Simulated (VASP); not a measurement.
The system is Ba4Er.

```xyz
5
Lattice="-3.7862 3.7862 3.7862 3.7862 -3.7862 3.7862 3.7862 3.7862 -3.7862" Properties=species:S:1:pos:R:3 pbc="T T T"
Ba    1.3237    1.3237    1.3237
Ba   -2.4626    2.4626    2.4626
Ba    2.4626    2.4626   -2.4626
Ba    2.4626   -2.4626    2.4626
Er    0.0000    0.0000    0.0000
```

The cell was generated, and may not be a known phase.

* Program: VASP 6.6.1
* Task: relaxation of cell and atoms
* Functional: PBE
* Potentials or basis: VASP PAW PBE potentials, release 64 (Ba_sv, Er_3), 4f in core
* Cutoff: 500 eV
* k mesh: 3 × 3 × 3
* Occupations: gaussian, width 0.2 eV
* Spin: no spin polarisation

At the start: pressure 24.3 GPa; volume 43.42 Å³/atom.

How do energy, volume and symmetry change on relaxing?

Over 14 steps the energy falls by 2382.0 meV/atom and the volume is 64.09 Å³/atom (+47.6 %); space group I-43m (No. 217, to 0.1 Å) before, Im-3m (No. 229, to 0.1 Å).

Step by step:
```
step  energy change (eV)  largest force (eV/Å)  pressure (GPa)  volume (Å³)
   1              0.0000               10.7221           24.32       217.11
   2            -10.2253                0.3655           -1.43       497.10
   3            -10.3710                1.1233            0.19       353.11
   4            -10.6104                0.6939           -0.82       412.49
   5            -10.6097                0.7566           -0.68       401.80
   6            -10.6050                0.7845           -0.62       397.34
   7            -10.7731                0.7825           -0.49       381.15
   8            -11.1628                0.7493            0.11       335.22
   9            -11.0716                0.5490            3.01       254.73
  10            -11.2783                0.7016            1.07       297.03
  11            -11.4549                0.5740            0.88       300.20
  12            -11.7999                0.2631            0.41       309.85
  13            -11.8146                0.2455           -0.12       329.76
  14            -11.9098                0.0248            0.06       320.45
```

Final structure:
```
CELL_PARAMETERS angstrom
-4.31089 4.31089 4.31089
4.31089 -4.31089 4.31089
4.31089 4.31089 -4.31089
ATOMIC_POSITIONS crystal
Ba 0.50250 0.50250 0.50250
Ba 0.49750 0.00000 0.00000
Ba 0.00000 0.00000 0.49750
Ba 0.00000 0.49750 0.00000
Er 0.00000 0.00000 0.00000
```

Caveat: the k points lie up to 0.34 Å⁻¹ apart in the final cell, too coarse for converged energies and pressures of a metal; the volume moved by over 15 % at a fixed basis, so the end points are rough.

Time and hardware: the PBE cell relaxation behind this (5 atoms in its input) took 5.8 min of wall time on one MPI rank of AMD EPYC 9R45 (Zen 5). The command was `mpirun -np 1 vasp_std > vasp.out`. The host was shared with other jobs.
